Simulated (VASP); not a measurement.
# SmZn3I2 (R-3m) in VASP: notebook

The runs below take SmZn3I2 through relaxation of cell and atoms, single point, with PBE.

All numbers are computed with VASP 6.6.1; they aren't measurements. Logs are shortened: lines on timing, memory, paths and dates and some standing lists are left out, and cuts for length are marked.

### Step 1. The cell of the first run

It takes space group R-3m (No. 166, trigonal). Conventional cell: a = 6.404 Å, b = 6.404 Å, c = 15.349 Å, α = 90.00°, β = 90.00°, γ = 120.00°. Sm (site symmetry -3m) has 6 Zn at 3.16 Å and 6 I at 3.77 Å within 4.2 Å. Within 4.2 Å of Zn (site symmetry 2/m) lie 2 Sm at 3.16 Å and 4 Zn at 3.20 Å and 6 I at 3.69 to 3.78 Å. Within 4.8 Å of I (site symmetry 3m) lie 4 I at 3.65 to 3.98 Å and 9 Zn at 3.69 to 3.78 Å and 3 Sm at 3.77 Å.

The cell was built from a structure type or drawn by symmetry, and may not be a known phase.

### Step 2. Relaxation of cell and atoms, PBE

INCAR

```
  PREC = Accurate
  ENCUT = 500
  EDIFF = 1E-7
  ISMEAR = 0
  SIGMA = 0.2
  LREAL = F
  LASPH = T
  NELM = 200
  ALGO = Normal
  ISIF = 3
  LWAVE = F
  LCHARG = F
  GGA = PE
  IBRION = 2
  NSW = 36
  EDIFFG = -0.08
  GGA_COMPAT = F
  NELMIN = 4
  LMAXMIX = 6
```

KPOINTS

```
regular mesh
0
Gamma
  3 3 3
```

POSCAR

```
SmZn3I2
1.0
    3.2019799400      1.8486639800      5.1164113800
   -3.2019799400      1.8486639800      5.1164113800
    0.0000000000     -3.6973279600      5.1164113800
Sm Zn I
1 3 2
Direct
    0.0000000000      0.0000000000      0.0000000000
    0.0000000000      0.5000000000      0.0000000000
    0.5000000000      0.0000000000      0.0000000000
    0.0000000000      0.0000000000      0.5000000000
    0.6188781900      0.6188781900      0.6188781900
    0.3811218100      0.3811218100      0.3811218100
```

Potentials or basis: VASP PAW PBE potentials, release 64 (Sm_3, Zn, I), 4f in core.

Command:

```
> cat potpaw_PBE.64/Sm_3/POTCAR potpaw_PBE.64/Zn/POTCAR potpaw_PBE.64/I/POTCAR > POTCAR
> mpirun -np 1 vasp_std > vasp.out
```

OUTCAR:

```text
PREC = Accurate
   ENCUT = 500
   EDIFF = 1E-7
   ISMEAR = 0
   LREAL = F
   LASPH = T
   NELM = 200
   ISIF = 3
   GGA = PE
   IBRION = 2
   NSW = 36
   EDIFFG = -0.08
   NELMIN = 4

 ion  position               nearest neighbor table
   1  0.000  0.000  0.000-   4 3.16   4 3.16   2 3.16   3 3.16   2 3.16   3 3.16
   2  0.000  0.500  0.000-   1 3.16   1 3.16
   3  0.500  0.000  0.000-   1 3.16   1 3.16
   4  0.000  0.000  0.500-   1 3.16   1 3.16
   5  0.619  0.619  0.619-
   6  0.381  0.381  0.381-

  LATTYP: Found a trigonal (rhomboedric) cell.
 ALAT       =     6.3125192639
 COS(alpha) =     0.4854094858

  Lattice vectors:

 A1 = (   3.2019799400,   1.8486639800,   5.1164113800)
 A2 = (  -3.2019799400,   1.8486639800,   5.1164113800)
 A3 = (   0.0000000000,  -3.6973279600,   5.1164113800)

Analysis of symmetry for initial positions (statically):
=====================================================================
 Subroutine PRICEL returns:
 Original cell was already a primitive cell.

 Routine SETGRP: Setting up the symmetry group for a
 trigonal (rhombohedral) supercell.

 Subroutine GETGRP returns: Found 12 space group operations
 (whereof 12 operations were pure point group operations)
 out of a pool of 12 trial point group operations.

The static configuration has the point symmetry D_3d.

Analysis of symmetry for dynamics (positions and initial velocities):
=====================================================================
 Subroutine PRICEL returns:
 Original cell was already a primitive cell.

 Routine SETGRP: Setting up the symmetry group for a
 trigonal (rhombohedral) supercell.

 Subroutine GETGRP returns: Found 12 space group operations
 (whereof 12 operations were pure point group operations)
 out of a pool of 12 trial point group operations.

The dynamic configuration has the point symmetry D_3d.

 Subroutine INISYM returns: Found 12 space group operations
 (whereof 12 operations are pure point group operations),
 and found     1 'primitive' translations

----------------------------------------------------------------------------------------

                                     Primitive cell

  volume of cell :     181.7161

  direct lattice vectors                    reciprocal lattice vectors
     3.201979940  1.848663980  5.116411380     0.156153383  0.090155198  0.065149830
    -3.201979940  1.848663980  5.116411380    -0.156153383  0.090155198  0.065149830
     0.000000000 -3.697327960  5.116411380     0.000000000 -0.180310395  0.065149830

  length of vectors
     6.312519264  6.312519264  6.312519264     0.191719428  0.191719428  0.191719428

  position of ions in fractional coordinates (direct lattice)
     0.000000000  0.000000000  0.000000000
     1.000000000  0.500000000  0.000000000
     0.500000000  1.000000000  0.000000000
     0.000000000  0.000000000  0.500000000
     0.618878190  0.618878190  0.618878190
     0.381121810  0.381121810  0.381121810

  ion indices of the primitive-cell ions
   primitive index   ion index
                 1           1
                 2           2
                 3           3
                 4           4
                 5           5
                 6           6

----------------------------------------------------------------------------------------

 KPOINTS: regular mesh

Automatic generation of k-mesh.
 Grid dimensions read from file:
 generate k-points for:    3    3    3

 Generating k-lattice:

  Cartesian coordinates                     Fractional coordinates (reciprocal lattice)
     0.052051128  0.030051733  0.021716610     0.333333333 -0.000000000  0.000000000
    -0.052051128  0.030051733  0.021716610    -0.000000000  0.333333333  0.000000000
     0.000000000 -0.060103465  0.021716610     0.000000000  0.000000000  0.333333333

  Length of vectors
     0.063906476  0.063906476  0.063906476

  Shift w.r.t. Gamma in fractional coordinates (k-lattice)
     0.000000000  0.000000000  0.000000000

 Subroutine IBZKPT returns following result:
 ===========================================

 Found      6 irreducible k-points:

 Following reciprocal coordinates:
            Coordinates               Weight
  0.000000  0.000000  0.000000      1.000000
  0.333333  0.000000 -0.000000      6.000000
  0.333333  0.333333  0.000000      6.000000
 -0.333333  0.333333  0.000000      6.000000
  0.333333  0.333333  0.333333      2.000000
 -0.333333  0.333333  0.333333      6.000000
   k-points           NKPTS =      6   k-points in BZ     NKDIM =      6   number of bands    NBANDS=     36
   number of dos      NEDOS =    301   number of ions     NIONS =      6
   total plane-waves  NPLWV = 110592
   dimension x,y,z NGX =    48 NGY =   48 NGZ =   48
   dimension x,y,z NGXF=    96 NGYF=   96 NGZF=   96
   ions per type =               1   3   2
   NGX,Y,Z   is equivalent  to a cutoff of  12.64, 12.64, 12.64 a.u.
   NGXF,Y,Z  is equivalent  to a cutoff of  25.28, 25.28, 25.28 a.u.
 SYSTEM =  unknown system
   PREC   = accura    normal or accurate (medium, high low for compatibility)
   ISTART =      0    job   : 0-new  1-cont  2-samecut
   ICHARG =      2    charge: 1-file 2-atom 10-const
   ISPIN  =      1    spin polarized calculation?
   LNONCOLLINEAR =      F non collinear calculations
   LSORBIT =      F    spin-orbit coupling
   LASPH  =      T    aspherical Exc in radial PAW
   ENCUT  =  500.0 eV  36.75 Ry    6.06 a.u.  11.51 11.51 11.51*2*pi/ulx,y,z
   NELM   =    200;   NELMIN=  4; NELMDL= -5     # of ELM steps
   EDIFF  = 0.1E-06   stopping-criterion for ELM
   LREAL  =      F    real-space projection
   EDIFFG = -.8E-01   stopping-criterion for IOM
   NSW    =     36    number of steps for IOM
   IBRION =      2    ionic relax: 0-MD 1-quasi-New 2-CG
   NFREE  =      1    steps in history (QN), initial steepest desc. (CG)
   ISIF   =      3    stress and relaxation
   ISYM   =      2    0-nonsym 1-usesym 2-fastsym
   POTIM  = 0.5000    time-step for ionic-motion
   TEBEG  =    0.0;   TEEND  =   0.0 temperature during run
   PSTRESS=    0.0 pullay stress
   NELECT =      61.0000    total number of electrons
   NUPDOWN=      -1.0000    fix difference up-down
   EMIN   =  10.00;   EMAX   =-10.00  energy-range for DOS
   EFERMI =   0.00;   METHOD = LEGACY
   ISMEAR =     0;   SIGMA  =   0.20  broadening in eV -4-tet -1-fermi 0-gaus
   EFERMI_NEDOS =   21; number of points for ismear=-14 and -15
   IALGO  =     38    algorithm
   IMIX   =      4    mixing-type and parameters
     AMIX     =   0.40;   BMIX     =  1.00
     AMIX_MAG =   1.60;   BMIX_MAG =  1.00
  volume/ion in A,a.u.               =      30.29       204.38
  Fermi-wavevector in a.u.,A,eV,Ry     =   1.137768  2.150070 17.612957  1.294516
  Thomas-Fermi vector in A             =   2.274473
   LORBIT       =      0    0 simple, 1 ext, 2 COOP (PROOUT), +10 PAW based schemes
   GGA     = PE    functional components
   LHFCALC =     F    Hartree Fock is set to
   AEXX    =    0.0000 exact exchange contribution
   IVDW    =     0    specifies the selected vdW correction
   LEPSILON=     F    determine dielectric tensor
   LRPA    =     F    only Hartree local field effects (RPA)
 conjugate gradient relaxation of ions
 non-spin polarized calculation
 Gauss-broadening in eV      SIGMA  =   0.20
  energy-cutoff  :      500.00
  volume of cell :      181.72
 maximum number of plane-waves:      4635
 NGX is ok and might be reduce to    48
   NGX = 23   NGY = 23   NGZ = 23

--------------------------------------- Ionic step        1  -------------------------------------------

 number of electron      60.9999996 magnetization

 Free energy of the ion-electron system (eV)
  ---------------------------------------------------
  ext. energy  EPLUGINS =         0.00000000
  ---------------------------------------------------
  free energy    TOTEN  =       -12.11953695 eV

  energy without entropy =      -12.05950241  energy(sigma->0) =      -12.08951968

------------------------ aborting loop because EDIFF is reached ----------------------------------------

  FORCE on cell =-STRESS in cart. coord.  units (eV):
  Direction    XX          YY          ZZ          XY          YZ          ZX
  --------------------------------------------------------------------------------------
  -------------------------------------------------------------------------------------
  Total       -5.5471910     -5.5471910      0.3101163      0.0000000      0.0000000      0.0000000
  in kB      -48.9091833    -48.9091833      2.7342732      0.0000000      0.0000000      0.0000000
  external PRESSURE =     -31.6946978 kB  Pullay stress =       0.0000000 kB
[... 101 lines left out ...]
  FREE ENERGIE OF THE ION-ELECTRON SYSTEM (eV)
  ---------------------------------------------------
  free  energy   TOTEN  =       -12.7362056187 eV

  energy  without entropy=      -12.6748277620  energy(sigma->0) =      -12.70551669

[... ionic steps 4 to 12 ...]

--------------------------------------- Ionic step       13  -------------------------------------------

 number of electron      61.0000018 magnetization

------------------------ aborting loop because EDIFF is reached ----------------------------------------

  FORCE on cell =-STRESS in cart. coord.  units (eV):
  Direction    XX          YY          ZZ          XY          YZ          ZX
  --------------------------------------------------------------------------------------
  -------------------------------------------------------------------------------------
  Total        0.7181682      0.7181682      0.1951003      0.0000000      0.0000000      0.0000000
  in kB        7.4197060      7.4197060      2.0156650      0.0000000      0.0000000      0.0000000
  external PRESSURE =       5.6183590 kB  Pullay stress =       0.0000000 kB
[... 65 lines left out ...]
  energy  without entropy=      -12.7672018292  energy(sigma->0) =      -12.79513960

--------------------------------------- Ionic step       15  -------------------------------------------

 number of electron      61.0000011 magnetization

 Free energy of the ion-electron system (eV)
  ---------------------------------------------------
  ext. energy  EPLUGINS =         0.00000000
  ---------------------------------------------------
  free energy    TOTEN  =       -12.82955871 eV

  energy without entropy =      -12.78750368  energy(sigma->0) =      -12.80853120

 E-fermi :   4.4184     XC(G=0):  -9.7463

 val. band max:        4.3320735529   @ k =  -0.3333   0.3333   0.3333
 cond. band min:       4.6200343253   @ k =  -0.3333   0.3333   0.0000
 fundamental gap:      0.2879607724
 Fermi energy:         4.4183611837

 k-point     1 :       0.0000    0.0000    0.0000
  band No.  band energies     occupation
      1     -37.7402      2.00000
      2     -17.1854      2.00000
      3     -17.1854      2.00000
      4     -17.0380      2.00000
      5     -10.0984      2.00000
      6      -8.6213      2.00000
[... 256 lines left out ...]
  FREE ENERGIE OF THE ION-ELECTRON SYSTEM (eV)
  ---------------------------------------------------
  free  energy   TOTEN  =       -12.8295587140 eV

  energy  without entropy=      -12.7875036778  energy(sigma->0) =      -12.80853120

 reached required accuracy - stopping structural energy minimisation
```

Run time: 6.3 min. Hardware: 1 thread of AMD EPYC 9R45 (Zen 5), shared host; peak memory 0.34 GiB.

Results:

```
Free energy                           : -12.8296 eV
Relaxed volume                        : 26.27 Å³/atom
Relaxed cell                          : a = 6.326 Å, b = 6.326 Å, c = 6.326 Å, α = 54.86°, β = 54.86°, γ = 54.86°
Space group after relaxing (to 0.1 Å) : R-3m (No. 166)
Energy gained by relaxing             : 118.3 meV/atom
Ionic steps                           : 15
Pressure after relaxing               : 0.2 GPa
Largest force after relaxing          : 0.014 eV/Å
Band gap on the k mesh                : zero (an odd number of electrons rules out a gap without spin polarisation)
```

Forces in eV/Å, atoms in the order of the input:
```
Sm   0.000  0.000  0.000
Zn   0.000  0.000  0.000
Zn   0.000  0.000  0.000
Zn   0.000  0.000  0.000
I    0.000  0.000 -0.014
I    0.000  0.000  0.014
```

Step by step:
```csv
step,energy change (eV),largest force (eV/Å),pressure (GPa),volume (Å³)
1,0.0000,0.6573,-3.17,181.72
2,-0.4464,0.5011,-1.73,166.28
3,-0.6167,0.3446,0.39,154.21
4,-0.6214,0.3023,1.08,151.38
5,-0.6217,0.3111,0.93,151.96
6,-0.6616,0.2266,0.37,154.49
7,-0.6752,0.1848,-0.02,156.62
8,-0.6769,0.1715,-0.17,157.55
9,-0.6771,0.1680,-0.22,157.83
10,-0.6824,0.1469,-0.02,157.00
11,-0.6878,0.0865,0.64,154.52
12,-0.6899,0.0804,0.62,154.66
13,-0.6954,0.0631,0.56,155.08
14,-0.7035,0.0326,0.45,155.91
15,-0.7100,0.0142,0.24,157.59
```

Final structure:
```cif
data_structure
_symmetry_space_group_name_H-M 'P 1'
_symmetry_Int_Tables_number 1
_cell_length_a 6.3261
_cell_length_b 6.3261
_cell_length_c 6.3261
_cell_angle_alpha 54.859
_cell_angle_beta 54.859
_cell_angle_gamma 54.859
_cell_volume 157.59
loop_
_atom_site_label
_atom_site_type_symbol
_atom_site_fract_x
_atom_site_fract_y
_atom_site_fract_z
_atom_site_occupancy
Sm1 Sm 0.00000 0.00000 0.00000 1
Zn1 Zn 0.00000 0.50000 0.00000 1
Zn2 Zn 0.50000 0.00000 0.00000 1
Zn3 Zn 0.00000 0.00000 0.50000 1
I1 I 0.64076 0.64076 0.64076 1
I2 I 0.35924 0.35924 0.35924 1
```

Caveat: the k points lie up to 0.43 Å⁻¹ apart in the final cell, too coarse for converged energies and pressures of a metal; spin-orbit coupling is left out, which moves the levels of the heavy elements; the 4f electrons are frozen in the core, so they carry no moment and show no levels; an odd number of electrons without spin polarisation forces a metal; a magnetic or distorted state may lie lower; the run has no spin polarisation. Spin polarisation is off, so any magnetic state and its effect on volume and gap are missing.

### Step 3. Single point, PBE

This run uses another cell than the first one, of 25.91 Å³/atom.

INCAR

```
  PREC = Accurate
  ENCUT = 500
  EDIFF = 1E-6
  ISMEAR = 0
  SIGMA = 0.1
  LREAL = False
  LASPH = True
  NELM = 200
  ALGO = Normal
  ISIF = 2
  LWAVE = False
  LCHARG = False
  GGA = PE
  NBANDS = 40
  GGA_COMPAT = False
  LMAXMIX = 6
```

KPOINTS

```
Automatic mesh
0
Gamma
  6 6 6
```

POSCAR

```
SmZn3I2
1.0
    2.9075147663      1.6786544330      5.3078484145
   -2.9075147663      1.6786544330      5.3078484145
    0.0000000000     -3.3573088660      5.3078484145
Sm Zn I
1 3 2
Direct
    0.0000000000      0.0000000000      0.0000000000
    0.0000000000      0.5000000000      0.0000000000
    0.5000000000      0.0000000000      0.0000000000
    0.0000000000      0.0000000000      0.5000000000
    0.6297693228      0.6297693228      0.6297693228
    0.3702306772      0.3702306772      0.3702306772
```

Potentials or basis: VASP PAW PBE potentials, release 64 (Sm_3, Zn, I), 4f in core.

Command:

```
> cat potpaw_PBE.64/Sm_3/POTCAR potpaw_PBE.64/Zn/POTCAR potpaw_PBE.64/I/POTCAR > POTCAR
> mpirun -np 1 vasp_std > vasp.out
```

Wall time 3.7 min (1 thread of Intel Xeon Platinum 8488C (Sapphire Rapids), shared host); peak memory 0.42 GiB.

The run converged. Its results:

```
Free energy            : -12.8219 eV
Pressure               : 0.2 GPa
Largest force          : 0.006 eV/Å
Band gap on the k mesh : zero (an odd number of electrons rules out a gap without spin polarisation)
```

Forces on the atoms (eV/Å):
```
Sm   0.000  0.000  0.000
Zn   0.000  0.000  0.000
Zn   0.000  0.000  0.000
Zn   0.000  0.000  0.000
I    0.000  0.000 -0.006
I    0.000  0.000  0.006
```

Stress tensor (GPa, compression positive):
```
0.19 0.00 0.00
0.00 0.19 0.00
0.00 0.00 0.29
```

Levels at points of the mesh, in eV from the Fermi level:
| k point | band 26 | band 27 | band 28 | band 29 | band 30 | band 31 | band 32 | band 33 | band 34 | band 35 |
| --- | --- | --- | --- | --- | --- | --- | --- | --- | --- | --- |
| (0.00, 0.00, 0.00) | -3.69 | -3.38 | -3.38 | -1.77 | -1.77 | -0.74 | 1.06 | 1.06 | 2.17 | 2.66 |
| (0.50, 0.00, 0.00) | -3.68 | -3.66 | -3.25 | -2.74 | -1.83 | 0.46 | 1.30 | 1.35 | 1.92 | 2.62 |
| (0.50, 0.50, 0.00) | -2.95 | -2.69 | -2.42 | -2.22 | -0.56 | -0.14 | -0.08 | 0.55 | 1.98 | 2.18 |
| (0.50, 0.50, 0.50) | -2.94 | -2.94 | -2.03 | -1.97 | -0.76 | -0.76 | -0.48 | -0.48 | 0.43 | 2.38 |

Caveat: spin-orbit coupling is left out, which moves the levels of the heavy elements; the 4f electrons are frozen in the core, so they carry no moment and show no levels; an odd number of electrons without spin polarisation forces a metal; a magnetic or distorted state may lie lower; the run has no spin polarisation.
